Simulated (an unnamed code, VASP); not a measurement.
# Two plane-wave programs on Al3Si2B

```
Al Si B
1.0
     5.41587    0.00000    0.00000
    -2.70794    4.69028    0.00000
     0.00000    0.00000    4.11401
Al Si B
3 2 1
Direct
  0.50000 0.00000 0.00000
  0.00000 0.50000 0.00000
  0.50000 0.50000 0.00000
  0.33333 0.66667 0.50000
  0.66667 0.33333 0.50000
  0.00000 0.00000 0.50000
```

Alike in both runs: functional PBE; k mesh 12 × 12 × 10; occupations gaussian, width 0.1 eV; no spin polarisation.

The unnamed code relaxed the structure, and its values are those at the end. VASP's run is a single point on that final structure, the one shown.

|  | VASP | unnamed code |
| --- | --- | --- |
| version | VASP 6.6.1 | unnamed code |
| potentials or method | VASP PAW PBE potentials, release 64 (Al, Si, B) | scalar-relativistic, plane waves, PAW |
| plane-wave cutoff (eV) | 520 | 420 |
| valence electrons in the cell | 20 | 20 |

```tsv
	VASP	unnamed code	unnamed code less VASP
gap on the k mesh at the Fermi level (eV)	none	none	-
pressure (GPa)	0.0	0.0	+0.04
```

A gap of «none» marks a metal or a gap that the smearing closes. With one functional, cell and mesh, what is left measures potentials, basis and numerics.

Cost of the runs:

- unnamed code: 30 s of wall time on 1 thread of an Arm Neoverse V2, started by `dft run input.yaml --threads 1 --pin off --max-ram 2560MiB --backend cpu --events-out ev --progress --plain --runs-dir out`.

Each run was timed once on a host shared with other jobs, which can slow it. The unnamed code's time covers its whole relaxation, of 3 steps. The unnamed code was a development build. These times show the scale of the cost.
